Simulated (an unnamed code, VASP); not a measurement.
# Be: VASP beside the unnamed code

```
Be
1.0
     3.00036    1.73226    2.10208
    -3.00036    1.73226    2.10208
     0.00000   -3.46452    2.10208
Be
8
Direct
  0.80747 0.19253 0.50000
  0.69559 0.30441 0.00000
  0.25393 0.25393 0.25393
  0.19253 0.50000 0.80747
  0.50000 0.80747 0.19253
  0.74607 0.74607 0.74607
  0.00000 0.69559 0.30441
  0.30441 0.00000 0.69559
```

Alike in both runs: task single point; functional PBE; k mesh 6 × 6 × 6; occupations gaussian, width 0.2 eV; no spin polarisation.

```csv
,VASP,unnamed code
version,VASP 6.6.1,unnamed code
potentials or method,"VASP PAW PBE potentials, release 64 (Be)","scalar-relativistic, plane waves, PAW"
plane-wave cutoff (eV),520,420
valence electrons in the cell,16,16
```

```tsv
	VASP	unnamed code	unnamed code less VASP
gap on the k mesh at the Fermi level (eV)	none	none	-
pressure (GPa)	0.1	0.0	-0.15
traceless stress, the component that is largest in VASP (GPa)	-0.10	-0.09	+0.008
rms of the force components (eV/Å)	0.004	0.005	+0.0012
```

Atom by atom the forces differ by 0.001 eV/Å (rms over components). A gap of «none» marks a metal or a gap that the smearing closes. With one functional, cell and mesh, what is left measures potentials, basis and numerics.

How long it took:

- unnamed code: 0.86 s of wall time on 4 threads of an Arm Neoverse V2, started by `dft run input.yaml --threads 4 --pin off --max-ram 8192MiB --backend cpu --events-out ev --progress --plain --runs-dir out`.

Each time is that of a single run on a host shared with other jobs, which can slow it. A run may also have computed things that aren't shown. The unnamed code was a development build. These times show the scale of the cost.
